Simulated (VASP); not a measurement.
Set up this calculation in VASP 6.6.1, as the native input.

```yaml
Task: single point
Functional: PBEsol
Potentials_or_basis: VASP PAW PBE potentials, release 64 (Mo_sv)
Cutoff: 500 eV
k_mesh: 18 × 18 × 18
Occupations: gaussian, width 0.1 eV
Spin: no spin polarisation
Dipole_correction: no
Further_INCAR_settings: ALGO = Normal; EDIFF = 1e-06; NBANDS = 13
```

The structure of Mo lies in POSCAR:

```
Mo
1.0
   -1.5647222817      1.5647222817      1.5647222817
    1.5647222817     -1.5647222817      1.5647222817
    1.5647222817      1.5647222817     -1.5647222817
Mo
1
Direct
    0.0000000000      0.0000000000      0.0000000000
```

The input as run:

INCAR

```
PREC = Accurate
ENCUT = 500
EDIFF = 1E-6
ISMEAR = 0
SIGMA = 0.1
LREAL = F
LASPH = T
NELM = 120
ALGO = Normal
ISIF = 2
LWAVE = F
LCHARG = F
GGA = PS
NBANDS = 13
GGA_COMPAT = F
```

KPOINTS

```
regular mesh
0
Gamma
  18 18 18
```

Potentials or basis: VASP PAW PBE potentials, release 64 (Mo_sv).

The run is started by

```sh
$ cat potpaw_PBE.64/Mo_sv/POTCAR > POTCAR
$ mpirun -np 1 vasp_std > vasp.out
```

It gave:

| Quantity | Value |
| --- | --- |
| Pressure | 0.5 GPa |
| Band gap on the k mesh | zero (bands 7 and 8 overlap by 5.53 eV) |

Caveat: the PAW data sets were made with another functional, which shifts forces and pressure a little.

Wall time 12 s on 1 thread of Intel(R) Xeon(R) Processor (Emerald Rapids) (shared host), peak memory 0.15 GiB.
